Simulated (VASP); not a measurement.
# In: electric field gradients with PBE

Crystal: In.

```
In
1.0
     0.00000    3.43077    3.43077
     3.43077    0.00000    3.43077
     3.43077    3.43077    0.00000
In
2
Direct
  0.00000 0.00000 0.00000
  0.25000 0.25000 0.25000
```

This cell differs from its parent crystal: volume scaled by 1.06.

```
Program                : VASP 6.6.1
Task                   : electric field gradients
Functional             : PBE
Potentials or basis    : VASP PAW PBE potentials, release 64 (In_d)
Cutoff                 : 520 eV
k mesh                 : 9 × 9 × 9
Occupations            : fermi-dirac, width 0.05 eV
Spin                   : no spin polarisation
Dipole correction      : no
Further INCAR settings : ALGO = Normal; EDIFF = 1e-08; NBANDS = 20
```

```json
{"Pressure": "-1.2 GPa", "Band gap on the k mesh": "zero (band 13 reaches 5.31 eV, above the bottom of band 14 at 2.55 eV)"}
```

Levels at points of the mesh, in eV from the Fermi level:
```csv
k point,band 10,band 11,band 12,band 13,band 14,band 15,band 16,band 17
"(0.00, 0.00, 0.00)",-14.17,-7.61,1.44,2.09,2.09,2.09,3.76,3.76
```

Run time: 27 s on 1 thread of Intel(R) Xeon(R) Platinum 8559C (Emerald Rapids), on a shared host, peak memory 0.21 GiB.

Caveat: without QUAD_EFG the Cq values of the log hold for a quadrupole moment of 1 mb, not for the nuclei; spin-orbit coupling is left out, which moves the levels of the heavy elements.
